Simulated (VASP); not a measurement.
# MoSe3 (Pm-3m) in VASP: further runs

The runs below take MoSe3 through single point, relaxation of cell and atoms, with PBE.

Everything below comes from runs of VASP 6.6.1. Logs are shortened: lines on timing, memory, paths and dates and some standing lists are left out, and cuts for length are marked.

## Step 1: The cell of the first run

The structure is cubic, space group Pm-3m (No. 221). Conventional cell: a = 4.945 Å, b = 4.945 Å, c = 4.945 Å, α = 90.00°, β = 90.00°, γ = 90.00°. Mo (site symmetry m-3m) has 6 Se at 2.47 Å within 3.3 Å. Se (site symmetry 4/mmm) has 2 Mo at 2.47 Å within 3.3 Å.

The cell was generated, and may not be a known phase.

## Step 2: Single point, PBE

INCAR reads:

```
SYSTEM = MoSe3
  ALGO = Normal
  EDIFF = 1E-7
  ENCUT = 520
  GGA = PE
  ISIF = 2
  ISMEAR = 0
  LASPH = .TRUE.
  LCHARG = .FALSE.
  LREAL = .FALSE.
  LWAVE = .FALSE.
  NBANDS = 24
  NELM = 60
  PREC = Accurate
  SIGMA = 0.1
```

KPOINTS reads:

```
k-points
0
G
  10 10 10
  0 0 0
```

POSCAR reads:

```
MoSe3
1.0
    4.9454467296      0.0000000000      0.0000000000
    0.0000000000      4.9454467296      0.0000000000
    0.0000000000      0.0000000000      4.9454467296
Mo Se
1 3
Direct
    0.0000000000      0.0000000000      0.0000000000
    0.0000000000      0.5000000000      0.0000000000
    0.0000000000      0.0000000000      0.5000000000
    0.5000000000      0.0000000000      0.0000000000
```

Potentials or basis: VASP PAW PBE potentials, release 64 (Mo_sv, Se).

Run with:

```
cat potpaw_PBE.64/Mo_sv/POTCAR potpaw_PBE.64/Se/POTCAR > POTCAR
mpirun -np 1 vasp_std > vasp.out
```

OUTCAR:

```text
SYSTEM = MoSe3
   EDIFF = 1E-7
   ENCUT = 520
   GGA = PE
   ISIF = 2
   ISMEAR = 0
   LASPH = .TRUE.
   LREAL = .FALSE.
   NELM = 60
   PREC = Accurate

 ion  position               nearest neighbor table
   1  0.000  0.000  0.000-   2 2.47   3 2.47   4 2.47   3 2.47   2 2.47   4 2.47
   2  0.000  0.500  0.000-   1 2.47   1 2.47
   3  0.000  0.000  0.500-   1 2.47   1 2.47
   4  0.500  0.000  0.000-   1 2.47   1 2.47

  LATTYP: Found a simple cubic cell.
 ALAT       =     4.9454467296

  Lattice vectors:

 A1 = (   4.9454467296,   0.0000000000,   0.0000000000)
 A2 = (   0.0000000000,   4.9454467296,   0.0000000000)
 A3 = (   0.0000000000,   0.0000000000,   4.9454467296)

Analysis of symmetry for initial positions (statically):
=====================================================================
 Subroutine PRICEL returns:
 Original cell was already a primitive cell.

 Routine SETGRP: Setting up the symmetry group for a
 simple cubic supercell.

 Subroutine GETGRP returns: Found 48 space group operations
 (whereof 48 operations were pure point group operations)
 out of a pool of 48 trial point group operations.

The static configuration has the point symmetry O_h .

Analysis of symmetry for dynamics (positions and initial velocities):
=====================================================================
 Subroutine PRICEL returns:
 Original cell was already a primitive cell.

 Routine SETGRP: Setting up the symmetry group for a
 simple cubic supercell.

 Subroutine GETGRP returns: Found 48 space group operations
 (whereof 48 operations were pure point group operations)
 out of a pool of 48 trial point group operations.

The dynamic configuration has the point symmetry O_h .

 Subroutine INISYM returns: Found 48 space group operations
 (whereof 48 operations are pure point group operations),
 and found     1 'primitive' translations

----------------------------------------------------------------------------------------

                                     Primitive cell

  volume of cell :     120.9530

  direct lattice vectors                    reciprocal lattice vectors
     4.945446730  0.000000000  0.000000000     0.202206202  0.000000000  0.000000000
     0.000000000  4.945446730  0.000000000     0.000000000  0.202206202  0.000000000
     0.000000000  0.000000000  4.945446730     0.000000000  0.000000000  0.202206202

  length of vectors
     4.945446730  4.945446730  4.945446730     0.202206202  0.202206202  0.202206202

  position of ions in fractional coordinates (direct lattice)
     0.000000000  0.000000000  0.000000000
     0.000000000  0.500000000  0.000000000
     0.000000000  0.000000000  0.500000000
     0.500000000  0.000000000  0.000000000

  ion indices of the primitive-cell ions
   primitive index   ion index
                 1           1
                 2           2
                 3           3
                 4           4

----------------------------------------------------------------------------------------

 KPOINTS: k-points

Automatic generation of k-mesh.
 Grid dimensions read from file:
 generate k-points for:   10   10   10

 Generating k-lattice:

  Cartesian coordinates                     Fractional coordinates (reciprocal lattice)
     0.020220620  0.000000000  0.000000000     0.100000000  0.000000000  0.000000000
     0.000000000  0.020220620  0.000000000     0.000000000  0.100000000  0.000000000
     0.000000000  0.000000000  0.020220620     0.000000000  0.000000000  0.100000000

  Length of vectors
     0.020220620  0.020220620  0.020220620

  Shift w.r.t. Gamma in fractional coordinates (k-lattice)
     0.000000000  0.000000000  0.000000000

 Subroutine IBZKPT returns following result:
 ===========================================

 Found     56 irreducible k-points:

 Following reciprocal coordinates:
            Coordinates               Weight
  0.000000  0.000000  0.000000      1.000000
  0.100000  0.000000  0.000000      6.000000
  0.200000  0.000000  0.000000      6.000000
  0.300000  0.000000  0.000000      6.000000
  0.400000  0.000000  0.000000      6.000000
  0.500000  0.000000  0.000000      3.000000
[... 16 lines left out ...]
  0.200000  0.100000  0.100000     24.000000
  0.300000  0.100000  0.100000     24.000000
 [... further k-points ...]
   k-points           NKPTS =     56   k-points in BZ     NKDIM =     56   number of bands    NBANDS=     24
   number of dos      NEDOS =    301   number of ions     NIONS =      4
   total plane-waves  NPLWV =  64000
   dimension x,y,z NGX =    40 NGY =   40 NGZ =   40
   dimension x,y,z NGXF=    80 NGYF=   80 NGZF=   80
   ions per type =               1   3
   NGX,Y,Z   is equivalent  to a cutoff of  13.45, 13.45, 13.45 a.u.
   NGXF,Y,Z  is equivalent  to a cutoff of  26.89, 26.89, 26.89 a.u.
 SYSTEM =  MoSe3
   PREC   = accura    normal or accurate (medium, high low for compatibility)
   ISTART =      0    job   : 0-new  1-cont  2-samecut
   ICHARG =      2    charge: 1-file 2-atom 10-const
   ISPIN  =      1    spin polarized calculation?
   LNONCOLLINEAR =      F non collinear calculations
   LSORBIT =      F    spin-orbit coupling
   LASPH  =      T    aspherical Exc in radial PAW
   ENCUT  =  520.0 eV  38.22 Ry    6.18 a.u.   9.20  9.20  9.20*2*pi/ulx,y,z
   NELM   =     60;   NELMIN=  2; NELMDL= -5     # of ELM steps
   EDIFF  = 0.1E-06   stopping-criterion for ELM
   LREAL  =      F    real-space projection
   EDIFFG = 0.1E-05   stopping-criterion for IOM
   NSW    =      0    number of steps for IOM
   IBRION =     -1    ionic relax: 0-MD 1-quasi-New 2-CG
   NFREE  =      0    steps in history (QN), initial steepest desc. (CG)
   ISIF   =      2    stress and relaxation
   ISYM   =      2    0-nonsym 1-usesym 2-fastsym
   POTIM  = 0.5000    time-step for ionic-motion
   TEBEG  =    0.0;   TEEND  =   0.0 temperature during run
   PSTRESS=    0.0 pullay stress
   NELECT =      32.0000    total number of electrons
   NUPDOWN=      -1.0000    fix difference up-down
   EMIN   =  10.00;   EMAX   =-10.00  energy-range for DOS
   EFERMI =   0.00;   METHOD = LEGACY
   ISMEAR =     0;   SIGMA  =   0.10  broadening in eV -4-tet -1-fermi 0-gaus
   EFERMI_NEDOS =   21; number of points for ismear=-14 and -15
   IALGO  =     38    algorithm
   IMIX   =      4    mixing-type and parameters
     AMIX     =   0.40;   BMIX     =  1.00
     AMIX_MAG =   1.60;   BMIX_MAG =  1.00
  volume/ion in A,a.u.               =      30.24       204.06
  Fermi-wavevector in a.u.,A,eV,Ry     =   1.050959  1.986025 15.027849  1.104516
  Thomas-Fermi vector in A             =   2.185983
   LORBIT       =      0    0 simple, 1 ext, 2 COOP (PROOUT), +10 PAW based schemes
   GGA     = PE    functional components
   LHFCALC =     F    Hartree Fock is set to
   AEXX    =    0.0000 exact exchange contribution
   IVDW    =     0    specifies the selected vdW correction
   LEPSILON=     F    determine dielectric tensor
   LRPA    =     F    only Hartree local field effects (RPA)
 non-spin polarized calculation
 Gauss-broadening in eV      SIGMA  =   0.10
  energy-cutoff  :      520.00
  volume of cell :      120.95
 maximum number of plane-waves:      3282
 NGX is ok and might be reduce to    40

 number of electron      32.0000000 magnetization

 Free energy of the ion-electron system (eV)
  ---------------------------------------------------
  ext. energy  EPLUGINS =         0.00000000
  ---------------------------------------------------
  free energy    TOTEN  =       -20.87300050 eV

  energy without entropy =      -20.85325146  energy(sigma->0) =      -20.86312598

 E-fermi :   2.2931     XC(G=0):  -8.3103

 val. band max:        2.2395990687   @ k =   0.5000   0.3000   0.2000
 cond. band min:       2.3017025029   @ k =   0.2000   0.2000   0.2000
 fundamental gap:      0.0621034342
 Fermi energy:         2.2931410507

 k-point     1 :       0.0000    0.0000    0.0000
  band No.  band energies     occupation
      1     -59.7460      2.00000
      2     -33.8415      2.00000
      3     -33.8415      2.00000
      4     -33.8415      2.00000
      5     -11.4890      2.00000
      6     -10.2125      2.00000
[... 16 lines left out ...]
     23       7.8310      0.00000
     24       9.1680      0.00000

 k-point     2 :       0.1000    0.0000    0.0000
  band No.  band energies     occupation
      1     -59.7460      2.00000
      2     -33.8417      2.00000
      3     -33.8415      2.00000
      4     -33.8415      2.00000
      5     -11.4553      2.00000
      6     -10.2110      2.00000
[... 16 lines left out ...]
     23       8.0750      0.00000
     24       9.2201      0.00000

 k-point     3 :       0.2000    0.0000    0.0000
  band No.  band energies     occupation
      1     -59.7460      2.00000
      2     -33.8422      2.00000
      3     -33.8414      2.00000
      4     -33.8414      2.00000
      5     -11.3641      2.00000
      6     -10.2074      2.00000
[... 16 lines left out ...]
     23       8.7103      0.00000
     24       9.4297      0.00000

 k-point     4 :       0.3000    0.0000    0.0000
  band No.  band energies     occupation
      1     -59.7461      2.00000
      2     -33.8428      2.00000
      3     -33.8413      2.00000
      4     -33.8413      2.00000
      5     -11.2447      2.00000
      6     -10.2042      2.00000
[... 16 lines left out ...]
     23       9.1550      0.00000
     24      10.2013      0.00000

 k-point     5 :       0.4000    0.0000    0.0000
  band No.  band energies     occupation
      1     -59.7461      2.00000
      2     -33.8433      2.00000
      3     -33.8412      2.00000
      4     -33.8412      2.00000
      5     -11.1417      2.00000
      6     -10.2031      2.00000
[... 451 lines left out ...]
 k-point    22 :       0.1000    0.1000    0.1000
  band No.  band energies     occupation
      1     -59.7460      2.00000
      2     -33.8416      2.00000
      3     -33.8416      2.00000
      4     -33.8416      2.00000
      5     -11.3868      2.00000
      6     -10.2072      2.00000
[... 16 lines left out ...]
     23       8.4778      0.00000
     24       9.5003      0.00000

 k-point    23 :       0.2000    0.1000    0.1000
  band No.  band energies     occupation
      1     -59.7461      2.00000
      2     -33.8421      2.00000
      3     -33.8416      2.00000
      4     -33.8416      2.00000
      5     -11.2937      2.00000
      6     -10.2028      2.00000
[... 16 lines left out ...]
     23       9.0060      0.00000
     24       9.6443      0.00000

 k-point    24 :       0.3000    0.1000    0.1000
  band No.  band energies     occupation
      1     -59.7461      2.00000
      2     -33.8428      2.00000
      3     -33.8415      2.00000
      4     -33.8415      2.00000
      5     -11.1718      2.00000
      6     -10.1984      2.00000
[... 16 lines left out ...]
     23       9.4578      0.00000
     24      10.1595      0.00000

 [... further k-points ...]

------------------------ aborting loop because EDIFF is reached ----------------------------------------

  FORCE on cell =-STRESS in cart. coord.  units (eV):
  Direction    XX          YY          ZZ          XY          YZ          ZX
  --------------------------------------------------------------------------------------
  -------------------------------------------------------------------------------------
  Total        0.0312977      0.0312977      0.0312977      0.0000000     -0.0000000      0.0000000
  in kB        0.4145778      0.4145778      0.4145778      0.0000000     -0.0000000      0.0000000
  external PRESSURE =       0.4145778 kB  Pullay stress =       0.0000000 kB

 VOLUME and BASIS-vectors are now :
 -----------------------------------------------------------------------------
  energy-cutoff  :      520.00
  volume of cell :      120.95
      direct lattice vectors                 reciprocal lattice vectors
     4.945446730  0.000000000  0.000000000     0.202206202  0.000000000  0.000000000
     0.000000000  4.945446730  0.000000000     0.000000000  0.202206202  0.000000000
     0.000000000  0.000000000  4.945446730     0.000000000  0.000000000  0.202206202

 POSITION                                       TOTAL-FORCE (eV/Angst)
 -----------------------------------------------------------------------------------
      0.00000      0.00000      0.00000         0.000000      0.000000      0.000000
      0.00000      2.47272      0.00000         0.000000      0.000000      0.000000
      0.00000      0.00000      2.47272         0.000000      0.000000      0.000000
      2.47272      0.00000      0.00000         0.000000      0.000000      0.000000
 -----------------------------------------------------------------------------------
    total drift:                               -0.000000     -0.000000     -0.000000

  FREE ENERGIE OF THE ION-ELECTRON SYSTEM (eV)
  ---------------------------------------------------
  free  energy   TOTEN  =       -20.8730004978 eV

  energy  without entropy=      -20.8532514575  energy(sigma->0) =      -20.86312598
```

Run time: 70 s. Hardware: 1 thread of Intel Xeon 6975P-C (Granite Rapids), shared host; peak memory 0.32 GiB.

Results:

| Item | Value |
| --- | --- |
| Free energy | -20.8730 eV |
| Pressure | 0.0 GPa |
| Band gap on the k mesh | zero (bands 16 and 17 overlap by 1.28 eV) |

[end of part 1 of 2]

The gap in the log of VASP goes by the Fermi energy; the results here count the filled bands.